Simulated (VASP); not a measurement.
# In (Fd-3m) in VASP: notebook

The runs below take In through single point, with PBE.

All numbers are computed with VASP 6.6.1; they aren't measurements. Logs are shortened: lines on timing, memory, paths and dates and some standing lists are left out, and cuts for length are marked.

## (1) The cell of the first run

Symmetry: Fd-3m, No. 227, cubic system. Conventional cell: a = 6.593 Å, b = 6.593 Å, c = 6.593 Å, α = 90.00°, β = 90.00°, γ = 90.00°. Within 3.8 Å of In (site symmetry -43m) lie 4 In at 2.85 Å.

## (2) Single point, PBE (volume scaled by 0.9405)

Input file INCAR:

```
SYSTEM = In
ALGO = Normal
EDIFF = 1E-6
ENCUT = 520
GGA = PE
ISIF = 2
ISMEAR = -1
LASPH = .True.
LCHARG = .False.
LREAL = .False.
LWAVE = .False.
NBANDS = 20
NELM = 60
PREC = Accurate
SIGMA = 0.05
```

Input file KPOINTS:

```
k-points
0
Gamma
  9 9 9
  0 0 0
```

Input file POSCAR:

```
In
1.0
    0.0000000000      3.2966695890      3.2966695890
    3.2966695890      0.0000000000      3.2966695890
    3.2966695890      3.2966695890      0.0000000000
In
2
Direct
    0.0000000000      0.0000000000      0.0000000000
    0.2500000000      0.2500000000      0.2500000000
```

Potentials or basis: VASP PAW PBE potentials, release 64 (In_d).

Launch:

```sh
> cat potpaw_PBE.64/In_d/POTCAR > POTCAR
> mpirun -np 1 vasp_std > vasp.out
```

OUTCAR:

```text
SYSTEM = In
   EDIFF = 1E-6
   ENCUT = 520
   GGA = PE
   ISIF = 2
   ISMEAR = -1
   LASPH = .True.
   LREAL = .False.
   NELM = 60
   PREC = Accurate

 ion  position               nearest neighbor table
   1  0.000  0.000  0.000-   2 2.85   2 2.85   2 2.85   2 2.85
   2  0.250  0.250  0.250-   1 2.85   1 2.85   1 2.85   1 2.85

  LATTYP: Found a face centered cubic cell.
 ALAT       =     6.5933391780

  Lattice vectors:

 A1 = (   0.0000000000,   3.2966695890,   3.2966695890)
 A2 = (   3.2966695890,   0.0000000000,   3.2966695890)
 A3 = (   3.2966695890,   3.2966695890,   0.0000000000)

Analysis of symmetry for initial positions (statically):
=====================================================================
 Subroutine PRICEL returns:
 Original cell was already a primitive cell.

 Routine SETGRP: Setting up the symmetry group for a
 face centered cubic supercell.

 Subroutine GETGRP returns: Found 48 space group operations
 (whereof 24 operations were pure point group operations)
 out of a pool of 48 trial point group operations.

The static configuration has the point symmetry T_d .
 The point group associated with its full space group is O_h .

Analysis of symmetry for dynamics (positions and initial velocities):
=====================================================================
 Subroutine PRICEL returns:
 Original cell was already a primitive cell.

 Routine SETGRP: Setting up the symmetry group for a
 face centered cubic supercell.

 Subroutine GETGRP returns: Found 48 space group operations
 (whereof 24 operations were pure point group operations)
 out of a pool of 48 trial point group operations.

The dynamic configuration has the point symmetry T_d .
 The point group associated with its full space group is O_h .

 Subroutine INISYM returns: Found 48 space group operations
 (whereof 24 operations are pure point group operations),
 and found     1 'primitive' translations

----------------------------------------------------------------------------------------

                                     Primitive cell

  volume of cell :      71.6566

  direct lattice vectors                    reciprocal lattice vectors
     0.000000000  3.296669589  3.296669589    -0.151668217  0.151668217  0.151668217
     3.296669589  0.000000000  3.296669589     0.151668217 -0.151668217  0.151668217
     3.296669589  3.296669589  0.000000000     0.151668217  0.151668217 -0.151668217

  length of vectors
     4.662194843  4.662194843  4.662194843     0.262697058  0.262697058  0.262697058

  position of ions in fractional coordinates (direct lattice)
     0.000000000  0.000000000  0.000000000
[... 72 lines left out ...]
   ISPIN  =      1    spin polarized calculation?
   LNONCOLLINEAR =      F non collinear calculations
   LSORBIT =      F    spin-orbit coupling
   LASPH  =      T    aspherical Exc in radial PAW
   ENCUT  =  520.0 eV  38.22 Ry    6.18 a.u.   8.67  8.67  8.67*2*pi/ulx,y,z
   NELM   =     60;   NELMIN=  2; NELMDL= -5     # of ELM steps
   EDIFF  = 0.1E-05   stopping-criterion for ELM
   LREAL  =      F    real-space projection
   EDIFFG = 0.1E-04   stopping-criterion for IOM
   NSW    =      0    number of steps for IOM
   IBRION =     -1    ionic relax: 0-MD 1-quasi-New 2-CG
   NFREE  =      0    steps in history (QN), initial steepest desc. (CG)
   ISIF   =      2    stress and relaxation
   ISYM   =      2    0-nonsym 1-usesym 2-fastsym
   POTIM  = 0.5000    time-step for ionic-motion
   TEBEG  =    0.0;   TEEND  =   0.0 temperature during run
   PSTRESS=    0.0 pullay stress
   NELECT =      26.0000    total number of electrons
   NUPDOWN=      -1.0000    fix difference up-down
   EMIN   =  10.00;   EMAX   =-10.00  energy-range for DOS
   EFERMI =   0.00;   METHOD = LEGACY
   ISMEAR =    -1;   SIGMA  =   0.05  broadening in eV -4-tet -1-fermi 0-gaus
   EFERMI_NEDOS =   21; number of points for ismear=-14 and -15
   IALGO  =     38    algorithm
   IMIX   =      4    mixing-type and parameters
     AMIX     =   0.40;   BMIX     =  1.00
     AMIX_MAG =   1.60;   BMIX_MAG =  1.00
  volume/ion in A,a.u.               =      35.83       241.78
  Fermi-wavevector in a.u.,A,eV,Ry     =   1.167653  2.206545 18.550372  1.363414
  Thomas-Fermi vector in A             =   2.304150
   LORBIT       =      0    0 simple, 1 ext, 2 COOP (PROOUT), +10 PAW based schemes
   GGA     = PE    functional components
   LHFCALC =     F    Hartree Fock is set to
   AEXX    =    0.0000 exact exchange contribution
   IVDW    =     0    specifies the selected vdW correction
   LEPSILON=     F    determine dielectric tensor
   LRPA    =     F    only Hartree local field effects (RPA)
 non-spin polarized calculation
  energy-cutoff  :      520.00
  volume of cell :       71.66
 maximum number of plane-waves:      1948
   NGX = 17   NGY = 17   NGZ = 17

 number of electron      26.0000010 magnetization

 Free energy of the ion-electron system (eV)
  ---------------------------------------------------
  ext. energy  EPLUGINS =         0.00000000
  ---------------------------------------------------
  free energy    TOTEN  =        -4.42700522 eV

  energy without entropy =       -4.41248899  energy(sigma->0) =       -4.41974710

 E-fermi :   4.0851     XC(G=0):  -8.5437

 val. band max:        4.0509419767   @ k =   0.3333   0.3333   0.0000
 cond. band min:       4.1032397069   @ k =   0.4444   0.3333   0.1111
 fundamental gap:      0.0522977302
 Fermi energy:         4.0851336548

 k-point     1 :       0.0000    0.0000    0.0000
  band No.  band energies     occupation
      1     -10.5949      2.00000
      2     -10.5949      2.00000
      3     -10.5949      2.00000
      4     -10.5266      2.00000
      5     -10.5266      2.00000
      6     -10.0809      2.00000
[... 541 lines left out ...]
     19      14.5652      0.00000
     20      15.6679      0.00000

 [... further k-points ...]
[... 5 lines left out ...]
  --------------------------------------------------------------------------------------
  -------------------------------------------------------------------------------------
  Total        0.7094974      0.7094974      0.7094974     -0.0000000     -0.0000000      0.0000000
  in kB       15.8637230     15.8637230     15.8637230     -0.0000000     -0.0000000      0.0000000
  external PRESSURE =      15.8637230 kB  Pullay stress =       0.0000000 kB

 VOLUME and BASIS-vectors are now :
 -----------------------------------------------------------------------------
  energy-cutoff  :      520.00
  volume of cell :       71.66
      direct lattice vectors                 reciprocal lattice vectors
     0.000000000  3.296669589  3.296669589    -0.151668217  0.151668217  0.151668217
     3.296669589  0.000000000  3.296669589     0.151668217 -0.151668217  0.151668217
     3.296669589  3.296669589  0.000000000     0.151668217  0.151668217 -0.151668217

 POSITION                                       TOTAL-FORCE (eV/Angst)
 -----------------------------------------------------------------------------------
      0.00000      0.00000      0.00000        -0.000000     -0.000000     -0.000000
      1.64833      1.64833      1.64833         0.000000      0.000000      0.000000
 -----------------------------------------------------------------------------------
    total drift:                                0.000000      0.000000      0.000000

  FREE ENERGIE OF THE ION-ELECTRON SYSTEM (eV)
  ---------------------------------------------------
  free  energy   TOTEN  =        -4.4270052212 eV

  energy  without entropy=       -4.4124889869  energy(sigma->0) =       -4.41974710
```

OSZICAR:

```text
N       E                     dE             d eps       ncg     rms          rms(c)
DAV:   1     0.217959354241E+03    0.21796E+03   -0.12709E+04  1400   0.160E+03
DAV:   2     0.133710989257E+02   -0.20459E+03   -0.20124E+03  1416   0.376E+02
DAV:   3    -0.382547109049E+01   -0.17197E+02   -0.17128E+02  1616   0.125E+02
DAV:   4    -0.441418579933E+01   -0.58871E+00   -0.58846E+00  1624   0.263E+01
DAV:   5    -0.445524736920E+01   -0.41062E-01   -0.41060E-01  2184   0.556E+00    0.352E+00
DAV:   6    -0.442824311233E+01    0.27004E-01   -0.72320E-02  1904   0.431E+00    0.170E+00
DAV:   7    -0.442635798039E+01    0.18851E-02   -0.22628E-02  1896   0.224E+00    0.367E-01
DAV:   8    -0.442694490875E+01   -0.58693E-03   -0.25987E-03  1976   0.534E-01    0.397E-02
DAV:   9    -0.442699293488E+01   -0.48026E-04   -0.72095E-05  1864   0.842E-02    0.166E-02
DAV:  10    -0.442700400263E+01   -0.11068E-04   -0.20003E-05  1572   0.326E-02    0.745E-03
DAV:  11    -0.442700512813E+01   -0.11255E-05   -0.12548E-06  1404   0.751E-03    0.350E-03
DAV:  12    -0.442700522117E+01   -0.93043E-07   -0.23309E-07  1080   0.371E-03
   1 F= -.44270052E+01 E0= -.44197471E+01  d E =-.145162E-01
```

stdout:

```text
POSCAR found type information on POSCAR In
 POSCAR found :  1 types and       2 ions
 scaLAPACK will be used
 LDA part: xc-table for (Slater+PW92), standard interpolation
 POSCAR, INCAR and KPOINTS ok, starting setup
 FFT: planning ... GRIDC
 FFT: planning ... GRID_SOFT
 FFT: planning ... GRID
 WAVECAR not read
 entering main loop
```

Wall time 23 s (1 thread of Intel Xeon Platinum 8559C (Emerald Rapids), shared host); peak memory 0.21 GiB.

Results:

```yaml
Free_energy: -4.4270 eV
Pressure: 1.6 GPa
Band_gap_on_the_k_mesh: zero (band 13 reaches 6.49 eV, above the bottom of band 14 at 3.27 eV)
```

Caveat: spin-orbit coupling is left out, which moves the levels of the heavy elements.

## (3) Single point, PBE (volume scaled by 0.97)

Input file INCAR:

```
ALGO     = Normal         # electronic algorithm
EDIFF    = 1E-6           # SCF threshold, eV
ENCUT    = 520            # plane-wave cutoff, eV
GGA      = PE             # functional
ISIF     = 2              # what is computed and relaxed
ISMEAR   = -1             # smearing method
LASPH    = True           # aspherical terms in the spheres
LCHARG   = False          # write CHGCAR
LREAL    = False          # projectors in reciprocal space
LWAVE    = False          # write WAVECAR
NBANDS   = 20             # bands
NELM     = 80             # most SCF steps
PREC     = Accurate       # precision mode
SIGMA    = 0.05           # smearing width, eV
```

Input file KPOINTS:

```
k-points
0
Gamma
  9 9 9
```

Input file POSCAR:

```
In
1.0
    0.0000000000      3.3307834647      3.3307834647
    3.3307834647      0.0000000000      3.3307834647
    3.3307834647      3.3307834647      0.0000000000
In
2
Direct
    0.0000000000      0.0000000000      0.0000000000
    0.2500000000      0.2500000000      0.2500000000
```

Potentials or basis: VASP PAW PBE potentials, release 64 (In_d).

Launch:

```sh
> cat potpaw_PBE.64/In_d/POTCAR > POTCAR
> mpirun -np 1 vasp_std > vasp.out
```

Run time: 22 s. Hardware: 1 thread of Intel Xeon Platinum 8559C (Emerald Rapids), shared host; peak memory 0.21 GiB.

It converged, with:

```
Free energy            : -4.4435 eV
Pressure               : 0.7 GPa
Band gap on the k mesh : zero (band 13 reaches 6.17 eV, above the bottom of band 14 at 3.07 eV)
```

Levels at points of the mesh, in eV from the Fermi level:
| k point | band 9 | band 10 | band 11 | band 12 | band 13 | band 14 | band 15 | band 16 | band 17 | band 18 |
| --- | --- | --- | --- | --- | --- | --- | --- | --- | --- | --- |
| (0.00, 0.00, 0.00) | -14.13 | -14.13 | -7.97 | 2.18 | 2.32 | 2.32 | 2.32 | 3.98 | 3.98 | 3.98 |

Caveat: spin-orbit coupling is left out, which moves the levels of the heavy elements.

## (4) Single point, PBE (volume scaled by 1.03)

Input file INCAR:

```
SYSTEM = In
ALGO     = Normal         ! electronic algorithm
EDIFF    = 1E-6           ! SCF threshold, eV
ENCUT    = 520            ! plane-wave cutoff, eV
GGA      = PE             ! functional
ISIF     = 2              ! what is computed and relaxed
ISMEAR   = -1             ! smearing method
LASPH    = .True.         ! aspherical terms in the spheres
LCHARG   = .True.         ! write CHGCAR
LELF     = .True.         ! ELF
LREAL    = .False.        ! projectors in reciprocal space
LVHAR    = .True.       
LWAVE    = .False.        ! write WAVECAR
NBANDS   = 20             ! bands
NELM     = 100            ! most SCF steps
PREC     = Accurate       ! precision mode
SIGMA    = 0.05           ! smearing width, eV
```

Input file KPOINTS:

```
k-points
0
Gamma
  9 9 9
  0 0 0
```

Input file POSCAR:

```
In
1.0
    0.0000000000      3.3980901535      3.3980901535
    3.3980901535      0.0000000000      3.3980901535
    3.3980901535      3.3980901535      0.0000000000
In
2
Direct
    0.0000000000      0.0000000000      0.0000000000
    0.2500000000      0.2500000000      0.2500000000
```

Launch:

```sh
> cat potpaw_PBE.64/In_d/POTCAR > POTCAR
> mpirun -np 1 vasp_std > vasp.out
```

It took 23 s on 1 thread of Intel Xeon Platinum 8559C (Emerald Rapids), shared host; peak memory 0.21 GiB.

Results (log left out):

```yaml
Free_energy: -4.4440 eV
Pressure: -0.7 GPa
Band_gap_on_the_k_mesh: zero (band 13 reaches 5.58 eV, above the bottom of band 14 at 2.71 eV)
```

Levels at points of the mesh, in eV from the Fermi level:
```csv
k point,band 9,band 10,band 11,band 12,band 13,band 14,band 15,band 16,band 17,band 18
"(0.00, 0.00, 0.00)",-14.16,-14.16,-7.72,1.68,2.16,2.16,2.16,3.83,3.83,3.83
```

Caveat: spin-orbit coupling is left out, which moves the levels of the heavy elements.

## (5) Single point, PBE (volume scaled by 1.06)

Input file INCAR:

```
PREC = Accurate ; ENCUT = 520
EDIFF = 1E-6 ; ISMEAR = -1
SIGMA = 0.05 ; LREAL = False
LASPH = True ; NELM = 60
ALGO = Normal ; ISIF = 2
LWAVE = False ; LCHARG = False
GGA = PE ; NBANDS = 20
```

Input file KPOINTS:

```
regular mesh
0
Gamma
  9 9 9
```

Input file POSCAR:

```
In
1.0
    0.0000000000      3.4307661018      3.4307661018
    3.4307661018      0.0000000000      3.4307661018
    3.4307661018      3.4307661018      0.0000000000
In
2
Direct
    0.0000000000      0.0000000000      0.0000000000
    0.2500000000      0.2500000000      0.2500000000
```

Launch:

```sh
> cat potpaw_PBE.64/In_d/POTCAR > POTCAR
> mpirun -np 1 vasp_std > vasp.out
```

Run time: 23 s. Hardware: 1 thread of Intel Xeon Platinum 8559C (Emerald Rapids), shared host; peak memory 0.22 GiB.

The run converged. Its results:

```yaml
Free_energy: -4.4315 eV
Pressure: -1.2 GPa
Band_gap_on_the_k_mesh: zero (band 13 reaches 5.31 eV, above the bottom of band 14 at 2.55 eV)
```

Levels at points of the mesh, in eV from the Fermi level:
| k point | band 9 | band 10 | band 11 | band 12 | band 13 | band 14 | band 15 | band 16 | band 17 | band 18 |
| --- | --- | --- | --- | --- | --- | --- | --- | --- | --- | --- |
| (0.00, 0.00, 0.00) | -14.17 | -14.17 | -7.61 | 1.44 | 2.09 | 2.09 | 2.09 | 3.76 | 3.76 | 3.76 |

Caveat: spin-orbit coupling is left out, which moves the levels of the heavy elements.

## (6) Summary

| cell | gap on the mesh (eV) | pressure (GPa) |
| --- | --- | --- |
| a = 4.662 Å, angles 60.0°, 2 atoms | none | 1.6 |
| a = 4.710 Å, angles 60.0°, 2 atoms | none | 0.7 |
| a = 4.806 Å, angles 60.0°, 2 atoms | none | -0.7 |
| a = 4.852 Å, angles 60.0°, 2 atoms | none | -1.2 |

Alike in all rows: task single point; level PBE; potentials or basis VASP PAW PBE potentials, release 64 (In_d); no spin polarisation; k mesh 9 × 9 × 9; cutoff (eV) 520; smearing fermi-dirac 0.05 eV.

Caveats: spin-orbit coupling is left out, which moves the levels of the heavy elements.

Absolute energies hang on the potentials; compare differences alone.
